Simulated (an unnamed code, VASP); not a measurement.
## Cu3Au in VASP and in the unnamed code

```xyz
4
Lattice="3.7354 0.0000 0.0000 0.0000 3.7354 0.0000 0.0000 0.0000 3.7354" Properties=species:S:1:pos:R:3 pbc="T T T"
Cu    0.0000    1.8677    1.8677
Cu    1.8677    1.8677    0.0000
Cu    1.8677    0.0000    1.8677
Au    0.0000    0.0000    0.0000
```

Alike in both runs: task relaxation of cell and atoms; functional PBE; k mesh 6 × 6 × 6; occupations gaussian, width 0.1 eV; no spin polarisation.

```csv
,VASP,unnamed code
version,VASP 6.6.1,unnamed code
potentials or method,"VASP PAW PBE potentials, release 64 (Cu, Au)","scalar-relativistic, plane waves, PAW"
plane-wave cutoff (eV),600,420
valence electrons in the cell,44,76
```

The unnamed code gave:

| Item | Value |
| --- | --- |
| gap on the k mesh at the Fermi level, each at its own relaxed structure (eV) | none |
| relaxed volume (Å³/atom) | 13.50 |
| relaxed length of the cell vector where the two differ most in proportion (Å) | 3.780 |

**Question.** Which values does VASP return?

**Answer.** gap on the k mesh at the Fermi level, each at its own relaxed structure (eV): none; relaxed volume (Å³/atom): 13.53; relaxed length of the cell vector where the two differ most in proportion (Å): 3.782.

A gap of «none» marks a metal or a gap that the smearing closes. VASP's potentials hold 44 valence electrons a cell and the unnamed code's 76, so a difference there can come from the potentials and not from the codes.

Neither program's run includes spin-orbit coupling.

Time and hardware:

- unnamed code: 12 s of wall time on 1 thread of an Arm Neoverse V1, started by `dft run input.yaml --threads 1 --pin off --max-ram 2560MiB --backend cpu --events-out ev --progress --plain --runs-dir out`.

Each time is that of a single run on a shared host, so it is rough. The unnamed code's time covers its whole relaxation, of 4 steps. The unnamed code was a development build.
